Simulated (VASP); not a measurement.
# TaRh3N4 (P-43m) in VASP: further runs

TaRh3N4 is run at these levels: PBE; tasks: single point.

Program: VASP 6.6.1. These are calculated values, not measurements. Logs are shortened: lines on timing, memory, paths and dates and some standing lists are left out, and cuts for length are marked.

## Step 1: The cell of the first run

Symmetry: P-43m, No. 215, cubic system. The conventional cell has a = 4.648 Å, b = 4.648 Å, c = 4.648 Å, α = 90.00°, β = 90.00°, γ = 90.00°. Within 2.6 Å of Ta (site symmetry -43m) lie 4 N at 1.99 Å. Within 2.7 Å of Rh (site symmetry -42m) lie 4 N at 2.02 Å. N (site symmetry 3m) has 1 Ta at 1.99 Å and 3 Rh at 2.02 Å within 2.6 Å.

The cell was generated, and may not be a known phase.

## Step 2: Single point, PBE, collinear spin, ferromagnetic start

The input, INCAR:

```
SYSTEM = TaRh3N4
PREC = Accurate ; ENCUT = 520
EDIFF = 1E-6 ; ISMEAR = 0
SIGMA = 0.15 ; LREAL = .False.
LASPH = .True. ; NELM = 150
ALGO = Normal ; ISIF = 2
LWAVE = .False. ; LCHARG = .False.
ISPIN = 2 ; MAGMOM = 0 1 1 1 0 0 0 0
LORBIT = 11 ; LMAXMIX = 4
GGA = PE ; NBANDS = 52
```

The input, KPOINTS:

```
Automatic mesh
0
Gamma
  3 3 3
  0 0 0
```

The input, POSCAR:

```
TaRh3N4
1.0
    4.6481296028      0.0000000000      0.0000000000
    0.0000000000      4.6481296028      0.0000000000
    0.0000000000      0.0000000000      4.6481296028
Ta Rh N
1 3 4
Direct
    0.5000000000      0.5000000000      0.5000000000
    0.0000000000      0.0000000000      0.5000000000
    0.0000000000      0.5000000000      0.0000000000
    0.5000000000      0.0000000000      0.0000000000
    0.7470299439      0.7470299439      0.2529700561
    0.7470299439      0.2529700561      0.7470299439
    0.2529700561      0.7470299439      0.7470299439
    0.2529700561      0.2529700561      0.2529700561
```

Potentials or basis: VASP PAW PBE potentials, release 64 (Ta_pv, Rh_pv, N).

Launch:

```bash
cat potpaw_PBE.64/Ta_pv/POTCAR potpaw_PBE.64/Rh_pv/POTCAR potpaw_PBE.64/N/POTCAR > POTCAR
mpirun -np 1 vasp_std > vasp.out
```

OUTCAR:

```text
SYSTEM = TaRh3N4
   PREC = Accurate
   ENCUT = 520
   EDIFF = 1E-6
   ISMEAR = 0
   LREAL = .False.
   LASPH = .True.
   NELM = 150
   ISIF = 2
   ISPIN = 2
   LORBIT = 11
   GGA = PE

 ion  position               nearest neighbor table
   1  0.500  0.500  0.500-   5 1.99   6 1.99   7 1.99   8 1.99   3 3.29   4 3.29   2 3.29   3 3.29
                             4 3.29   2 3.29   4 3.29   4 3.29   2 3.29   3 3.29   3 3.29   2 3.29
   2  0.000  0.000  0.500-   5 2.02   6 2.02   7 2.02   8 2.02   3 3.29   4 3.29   1 3.29   3 3.29
                             4 3.29   1 3.29   3 3.29   3 3.29   1 3.29   4 3.29   4 3.29   1 3.29
   3  0.000  0.500  0.000-   5 2.02   6 2.02   7 2.02   8 2.02   2 3.29   4 3.29   1 3.29   1 3.29
                             2 3.29   2 3.29   4 3.29   2 3.29   1 3.29   4 3.29   1 3.29   4 3.29
   4  0.500  0.000  0.000-   5 2.02   6 2.02   7 2.02   8 2.02   2 3.29   3 3.29   1 3.29   1 3.29
                             2 3.29   1 3.29   3 3.29   1 3.29   2 3.29   3 3.29   2 3.29   3 3.29
   5  0.747  0.747  0.253-   1 1.99   2 2.02   3 2.02   4 2.02
   6  0.747  0.253  0.747-   1 1.99   2 2.02   3 2.02   4 2.02
   7  0.253  0.747  0.747-   1 1.99   2 2.02   3 2.02   4 2.02
   8  0.253  0.253  0.253-   1 1.99   2 2.02   3 2.02   4 2.02

  LATTYP: Found a simple cubic cell.
 ALAT       =     4.6481296028

  Lattice vectors:

 A1 = (   4.6481296028,   0.0000000000,   0.0000000000)
 A2 = (   0.0000000000,   4.6481296028,   0.0000000000)
 A3 = (   0.0000000000,   0.0000000000,   4.6481296028)

Analysis of symmetry for initial positions (statically):
=====================================================================
 Subroutine PRICEL returns:
 Original cell was already a primitive cell.

 Routine SETGRP: Setting up the symmetry group for a
 simple cubic supercell.

 Subroutine GETGRP returns: Found 24 space group operations
 (whereof 24 operations were pure point group operations)
 out of a pool of 48 trial point group operations.

The static configuration has the point symmetry T_d .

Analysis of symmetry for dynamics (positions and initial velocities):
=====================================================================
 Subroutine PRICEL returns:
 Original cell was already a primitive cell.

 Routine SETGRP: Setting up the symmetry group for a
 simple cubic supercell.

 Subroutine GETGRP returns: Found 24 space group operations
 (whereof 24 operations were pure point group operations)
 out of a pool of 48 trial point group operations.

The dynamic configuration has the point symmetry T_d .

Analysis of structural, dynamic, and magnetic symmetry:
=====================================================================
 Subroutine PRICEL returns:
 Original cell was already a primitive cell.

 Routine SETGRP: Setting up the symmetry group for a
 simple cubic supercell.

 Subroutine GETGRP returns: Found 24 space group operations
 (whereof 24 operations were pure point group operations)
 out of a pool of 48 trial point group operations.

The overall configuration has the point symmetry T_d .

 Subroutine INISYM returns: Found 24 space group operations
 (whereof 24 operations are pure point group operations),
 and found     1 'primitive' translations

----------------------------------------------------------------------------------------

                                     Primitive cell

  volume of cell :     100.4233

  direct lattice vectors                    reciprocal lattice vectors
     4.648129603  0.000000000  0.000000000     0.215140301  0.000000000  0.000000000
     0.000000000  4.648129603  0.000000000     0.000000000  0.215140301  0.000000000
     0.000000000  0.000000000  4.648129603     0.000000000  0.000000000  0.215140301

  length of vectors
     4.648129603  4.648129603  4.648129603     0.215140301  0.215140301  0.215140301

  position of ions in fractional coordinates (direct lattice)
     0.500000000  0.500000000  0.500000000
     0.000000000  0.000000000  0.500000000
     0.000000000  0.500000000  0.000000000
     0.500000000  0.000000000  0.000000000
     0.747029944  0.747029944  0.252970056
     0.747029944  0.252970056  0.747029944
     0.252970056  0.747029944  0.747029944
     0.252970056  0.252970056  0.252970056

  ion indices of the primitive-cell ions
   primitive index   ion index
                 1           1
                 2           2
                 3           3
                 4           4
[... 47 lines left out ...]
   ISTART =      0    job   : 0-new  1-cont  2-samecut
   ICHARG =      2    charge: 1-file 2-atom 10-const
   ISPIN  =      2    spin polarized calculation?
   LNONCOLLINEAR =      F non collinear calculations
   LSORBIT =      F    spin-orbit coupling
   LASPH  =      T    aspherical Exc in radial PAW
   ENCUT  =  520.0 eV  38.22 Ry    6.18 a.u.   8.64  8.64  8.64*2*pi/ulx,y,z
   NELM   =    150;   NELMIN=  2; NELMDL= -5     # of ELM steps
   EDIFF  = 0.1E-05   stopping-criterion for ELM
   LREAL  =      F    real-space projection
   EDIFFG = 0.1E-04   stopping-criterion for IOM
   NSW    =      0    number of steps for IOM
   IBRION =     -1    ionic relax: 0-MD 1-quasi-New 2-CG
   NFREE  =      0    steps in history (QN), initial steepest desc. (CG)
   ISIF   =      2    stress and relaxation
   ISYM   =      2    0-nonsym 1-usesym 2-fastsym
   POTIM  = 0.5000    time-step for ionic-motion
   TEBEG  =    0.0;   TEEND  =   0.0 temperature during run
   PSTRESS=    0.0 pullay stress
   NELECT =      76.0000    total number of electrons
   NUPDOWN=      -1.0000    fix difference up-down
   EMIN   =  10.00;   EMAX   =-10.00  energy-range for DOS
   EFERMI =   0.00;   METHOD = LEGACY
   ISMEAR =     0;   SIGMA  =   0.15  broadening in eV -4-tet -1-fermi 0-gaus
   EFERMI_NEDOS =   21; number of points for ismear=-14 and -15
   IALGO  =     38    algorithm
   IMIX   =      4    mixing-type and parameters
     AMIX     =   0.40;   BMIX     =  1.00
     AMIX_MAG =   1.60;   BMIX_MAG =  1.00
  volume/ion in A,a.u.               =      12.55        84.71
  Fermi-wavevector in a.u.,A,eV,Ry     =   1.491882  2.819248 30.282648  2.225712
  Thomas-Fermi vector in A             =   2.604481
   LORBIT       =     11    0 simple, 1 ext, 2 COOP (PROOUT), +10 PAW based schemes
   GGA     = PE    functional components
   LHFCALC =     F    Hartree Fock is set to
   AEXX    =    0.0000 exact exchange contribution
   IVDW    =     0    specifies the selected vdW correction
   LEPSILON=     F    determine dielectric tensor
   LRPA    =     F    only Hartree local field effects (RPA)
 spin polarized calculation
 Gauss-broadening in eV      SIGMA  =   0.15
  energy-cutoff  :      520.00
  volume of cell :      100.42
 maximum number of plane-waves:      2721
 NGX is ok and might be reduce to    36

 number of electron      76.0000047 magnetization      -0.0215177

 number of electron      76.0000047 magnetization       0.0481528

 Free energy of the ion-electron system (eV)
  ---------------------------------------------------
  ext. energy  EPLUGINS =         0.00000000
  ---------------------------------------------------
  free energy    TOTEN  =       -65.89292500 eV

  energy without entropy =      -65.77508545  energy(sigma->0) =      -65.83400523

 E-fermi :   7.8182     XC(G=0): -12.1247

 val. band max:        7.6297013308   @ k =   0.3333   0.3333   0.0000
 cond. band min:       7.8346710756   @ k =   0.3333   0.0000   0.0000
 fundamental gap:      0.2049697449
 Fermi energy:         7.8182407678

 spin component 1

 k-point     1 :       0.0000    0.0000    0.0000
  band No.  band energies     occupation
      1     -39.5055      1.00000
      2     -39.5055      1.00000
      3     -39.5055      1.00000
      4     -39.4784      1.00000
      5     -39.4784      1.00000
      6     -39.4784      1.00000
[... 201 lines left out ...]
     49      13.0784      0.00000
     50      14.7552      0.00000
 Fermi energy:         7.8182407678

 spin component 2

 k-point     1 :       0.0000    0.0000    0.0000
  band No.  band energies     occupation
      1     -39.4962      1.00000
      2     -39.4962      1.00000
      3     -39.4962      1.00000
      4     -39.4694      1.00000
      5     -39.4694      1.00000
      6     -39.4694      1.00000
[... 201 lines left out ...]
     49      13.0817      0.00000
     50      14.7582      0.00000
 [bands above 50 left out]

------------------------ aborting loop because EDIFF is reached ----------------------------------------

  FORCE on cell =-STRESS in cart. coord.  units (eV):
  Direction    XX          YY          ZZ          XY          YZ          ZX
  --------------------------------------------------------------------------------------
  -------------------------------------------------------------------------------------
  Total        0.1320393      0.1320393      0.1320393     -0.0000000     -0.0000000      0.0000000
  in kB        2.1065855      2.1065855      2.1065855     -0.0000000     -0.0000000      0.0000000
  external PRESSURE =       2.1065855 kB  Pullay stress =       0.0000000 kB

 VOLUME and BASIS-vectors are now :
 -----------------------------------------------------------------------------
  energy-cutoff  :      520.00
  volume of cell :      100.42
      direct lattice vectors                 reciprocal lattice vectors
     4.648129603  0.000000000  0.000000000     0.215140301  0.000000000  0.000000000
     0.000000000  4.648129603  0.000000000     0.000000000  0.215140301  0.000000000
     0.000000000  0.000000000  4.648129603     0.000000000  0.000000000  0.215140301

 POSITION                                       TOTAL-FORCE (eV/Angst)
 -----------------------------------------------------------------------------------
      2.32406      2.32406      2.32406        -0.000000      0.000000     -0.000000
      0.00000      0.00000      2.32406        -0.000000      0.000000     -0.000000
      0.00000      2.32406      0.00000        -0.000000      0.000000     -0.000000
      2.32406      0.00000      0.00000        -0.000000      0.000000     -0.000000
      3.47229      3.47229      1.17584         0.034116      0.034116     -0.034116
      3.47229      1.17584      3.47229         0.034116     -0.034116      0.034116
      1.17584      3.47229      3.47229        -0.034116      0.034116      0.034116
      1.17584      1.17584      1.17584        -0.034116     -0.034116     -0.034116
 -----------------------------------------------------------------------------------
    total drift:                               -0.000000     -0.000000      0.000000

  FREE ENERGIE OF THE ION-ELECTRON SYSTEM (eV)
  ---------------------------------------------------
  free  energy   TOTEN  =       -65.8929250034 eV

  energy  without entropy=      -65.7750854470  energy(sigma->0) =      -65.83400523

 total charge

# of ion       s       p       d       tot
------------------------------------------
    1        0.357   6.235   2.462   9.054
    2        0.359   6.308   7.113  13.780
    3        0.359   6.308   7.113  13.780
    4        0.359   6.308   7.113  13.780
    5        1.255   2.420   0.000   3.675
    6        1.255   2.420   0.000   3.675
    7        1.255   2.420   0.000   3.675
    8        1.255   2.420   0.000   3.675
--------------------------------------------------
tot          6.454  34.842  23.799  65.096

 magnetization (x)

# of ion       s       p       d       tot
------------------------------------------
    1        0.000   0.000   0.004   0.005
    2        0.000   0.000   0.011   0.012
    3        0.000   0.000   0.011   0.012
    4        0.000   0.000   0.011   0.012
    5        0.000   0.001   0.000   0.001
    6        0.000   0.001   0.000   0.001
    7        0.000   0.001   0.000   0.001
    8        0.000   0.001   0.000   0.001
--------------------------------------------------
tot          0.002   0.005   0.038   0.044
```

It took 80 s on 1 thread of Intel Xeon 8259CL, shared host; peak memory 0.22 GiB.

Results:

| Item | Value |
| --- | --- |
| Free energy | -65.8929 eV |
| Pressure | 0.2 GPa |
| Largest force | 0.059 eV/Å |
| Net moment | 0.05 μB per cell |
| Valence electrons inside the program's atomic spheres | Ta 9.05; Rh 13.78; N 3.67 |

Forces in eV/Å, atoms in the order of the input:
```
Ta   0.000  0.000  0.000
Rh   0.000  0.000  0.000
Rh   0.000  0.000  0.000
Rh   0.000  0.000  0.000
N    0.034  0.034 -0.034
N    0.034 -0.034  0.034
N   -0.034  0.034  0.034
N   -0.034 -0.034 -0.034
```

Caveat: the k points lie up to 0.45 Å⁻¹ apart; spin-orbit coupling is left out, which moves the levels of the heavy elements.

## Step 3: Single point, PBE

The input, INCAR:

```
SYSTEM = TaRh3N4
PREC = Accurate
ENCUT = 520
EDIFF = 1E-6
ISMEAR = 0
SIGMA = 0.2
LREAL = .FALSE.
LASPH = .TRUE.
NELM = 80
ALGO = Normal
ISIF = 2
LWAVE = .FALSE.
LCHARG = .FALSE.
GGA = PE
NBANDS = 48
```

The input, KPOINTS:

```
regular mesh
0
G
  6 6 6
  0 0 0
```

The input, POSCAR:

```
TaRh3N4
1.0
    4.6487727090      0.0000000000      0.0000000000
    0.0000000000      4.6487727090      0.0000000000
    0.0000000000      0.0000000000      4.6487727090
Ta Rh N
1 3 4
Direct
    0.5000000000      0.5000000000      0.5000000000
    0.0000000000      1.0000000000      0.5000000000
    0.0000000000      0.5000000000      0.0000000000
    0.5000000000      1.0000000000      0.0000000000
    0.7458792538      0.7458792538      0.2541207462
    0.7458792538      0.2541207462      0.7458792538
    0.2541207462      0.7458792538      0.7458792538
    0.2541207462      0.2541207462      0.2541207462
```

Potentials or basis: VASP PAW PBE potentials, release 64 (Ta_pv, Rh_pv, N).

Launch:

```bash
cat potpaw_PBE.64/Ta_pv/POTCAR potpaw_PBE.64/Rh_pv/POTCAR potpaw_PBE.64/N/POTCAR > POTCAR
mpirun -np 1 vasp_std > vasp.out
```

Run time: 2 min. Hardware: 1 thread of Intel Xeon 8259CL, shared host; peak memory 0.22 GiB.

The run converged. Its results:

| Quantity | Value |
| --- | --- |
| Free energy | -65.9736 eV |
| Pressure | 0.4 GPa |
| Largest force | 0.083 eV/Å |
| Band gap on the k mesh | zero (bands 38 and 39 overlap by 0.61 eV) |

Forces on the atoms (eV/Å):
```
Ta   0.000  0.000  0.000
Rh   0.000  0.000  0.000
Rh   0.000  0.000  0.000
Rh   0.000  0.000  0.000
N    0.048  0.048 -0.048
N    0.048 -0.048  0.048
N   -0.048  0.048  0.048
N   -0.048 -0.048 -0.048
```

Levels at points of the mesh, in eV from the Fermi level:
```csv
k point,band 36,band 37,band 38,band 39,band 40,band 41
"(0.00, 0.00, 0.00)",-1.02,-0.74,-0.40,-0.40,-0.40,0.98
"(0.50, 0.00, 0.00)",-1.23,-0.74,0.19,0.19,0.42,1.50
"(0.50, 0.50, 0.00)",-0.96,-0.29,-0.27,-0.27,0.40,1.20
"(0.50, 0.50, 0.50)",-0.65,-0.65,-0.65,0.39,0.39,1.39
```

Caveat: spin-orbit coupling is left out, which moves the levels of the heavy elements.

## Step 4: Single point, PBE

The input, INCAR:

```
SYSTEM = TaRh3N4
PREC = Accurate
ENCUT = 520
EDIFF = 1E-6
ISMEAR = 0
SIGMA = 0.1
LREAL = .False.
LASPH = .True.
NELM = 60
ALGO = Normal
ISIF = 2
LWAVE = .False.
LCHARG = .False.
GGA = PE
NBANDS = 48
```

The input, KPOINTS:

```
Automatic mesh
0
Gamma
  8 8 8
  0 0 0
```

Changes to POSCAR since step 3:

```diff
@@ -9,5 +9,5 @@
     0.5000000000      0.5000000000      0.5000000000
-    0.0000000000      1.0000000000      0.5000000000
+    0.0000000000      0.0000000000      0.5000000000
     0.0000000000      0.5000000000      0.0000000000
-    0.5000000000      1.0000000000      0.0000000000
+    0.5000000000      0.0000000000      0.0000000000
     0.7458792538      0.7458792538      0.2541207462
```

Launch:

```bash
cat potpaw_PBE.64/Ta_pv/POTCAR potpaw_PBE.64/Rh_pv/POTCAR potpaw_PBE.64/N/POTCAR > POTCAR
mpirun -np 1 vasp_std > vasp.out
```

Wall time 3.9 min (1 thread of Intel Xeon 8259CL, shared host); peak memory 0.27 GiB.

Results (log left out):

* Free energy: -65.9184 eV
* Pressure: 0.3 GPa
* Largest force: 0.063 eV/Å
* Band gap on the k mesh: zero (bands 38 and 39 overlap by 0.61 eV)

Forces on the atoms (eV/Å):
```
Ta   0.000  0.000  0.000
Rh   0.000  0.000  0.000
Rh   0.000  0.000  0.000
Rh   0.000  0.000  0.000
N    0.036  0.036 -0.036
N    0.036 -0.036  0.036
N   -0.036  0.036  0.036
N   -0.036 -0.036 -0.036
```

Levels at points of the mesh, in eV from the Fermi level:
```
           k point  band 34  band 35  band 36  band 37  band 38  band 39  band 40  band 41  band 42  band 43
(0.00, 0.00, 0.00)    -1.73    -1.03    -1.03    -0.75    -0.40    -0.40    -0.40     0.97     1.07     1.07
(0.50, 0.00, 0.00)    -2.06    -1.72    -1.24    -0.74     0.18     0.18     0.41     1.49     1.76     1.76
(0.50, 0.50, 0.00)    -1.50    -1.31    -0.96    -0.29    -0.28    -0.28     0.40     1.20     1.20     2.20
(0.50, 0.50, 0.50)    -1.84    -1.74    -0.66    -0.66    -0.66     0.38     0.38     1.39     1.39     1.39
```

Caveat: spin-orbit coupling is left out, which moves the levels of the heavy elements.

## Step 5: Summary

| spin | cell | k mesh | smearing | gap on the mesh (eV) | pressure (GPa) | largest force (eV/Å) |
| --- | --- | --- | --- | --- | --- | --- |
| collinear, ferromagnetic start | a = 4.648 Å, 8 atoms, atomic positions A | 3 × 3 × 3 | gaussian 0.15 eV | none | 0.2 | 0.06 |
| off | a = 4.649 Å, 8 atoms, atomic positions B | 6 × 6 × 6 | gaussian 0.2 eV | none | 0.4 | 0.08 |
| off | a = 4.649 Å, 8 atoms, atomic positions B | 8 × 8 × 8 | gaussian 0.1 eV | none | 0.3 | 0.06 |

Alike in all rows: task single point; level PBE; potentials or basis VASP PAW PBE potentials, release 64 (Ta_pv, Rh_pv, N); cutoff (eV) 520.

Caveats: some runs use coarse meshes; spin-orbit coupling is left out, which moves the levels of the heavy elements.

Absolute energies hang on the potentials; compare differences alone.

The gap in the log of VASP goes by the Fermi energy; the results here count the filled bands.